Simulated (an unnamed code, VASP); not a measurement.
**One calculation of In2Ga3As3, two programs**

```
In Ga As
1.0
     3.99614    0.00000    0.00000
    -1.99807    3.46076    0.00000
     0.00000    0.00000   15.03271
In Ga As
2 3 3
Direct
  0.33333 0.66667 0.87527
  0.00000 0.00000 0.72102
  0.33333 0.66667 0.25746
  0.00000 0.00000 0.02332
  0.66667 0.33333 0.47991
  0.33333 0.66667 0.09060
  0.66667 0.33333 0.31393
  0.00000 0.00000 0.53750
```

Alike in both runs: functional PBE; k mesh 12 × 12 × 2; occupations gaussian, width 0.1 eV; no spin polarisation.

The unnamed code relaxed the structure, and its values are those at the end. VASP's run is a single point on that final structure, the one shown.

```csv
,VASP,unnamed code
version,VASP 6.6.1,unnamed code
potentials or method,"VASP PAW PBE potentials, release 64 (In_d, Ga_d, As)","scalar-relativistic, plane waves, PAW"
plane-wave cutoff (eV),520,420
valence electrons in the cell,80,110
```

```csv
,VASP,unnamed code,unnamed code less VASP
gap on the k mesh at the Fermi level (eV),none,none,-
pressure (GPa),0.1,0.0,-0.14
rms of the force components (eV/Å),0.005,0.002,-0.0031
```

A gap of «none» marks a metal or a gap that the smearing closes. With one functional, cell and mesh, what is left measures potentials, basis and numerics. VASP's potentials hold 80 valence electrons a cell and the unnamed code's 110, so a difference there can come from the potentials and not from the codes.

Run times:

|  | unnamed code | VASP |
| --- | --- | --- |
| wall time | 128 s | not given |
| run on | 1 thread | 1 core |
| processor | Intel Xeon 6975P-C (Granite Rapids) | Intel Xeon 6975P-C (Granite Rapids) |
| launch command | `dft run input.yaml --threads 1 --pin off --max-ram 2560MiB --backend cpu --events-out ev --progress --plain --runs-dir out` | `mpirun -np 1 vasp_std > vasp.out` |

Each time is that of a single run on a shared host, so it is rough. The unnamed code's time covers its whole relaxation, of 5 steps. The unnamed code was a development build.
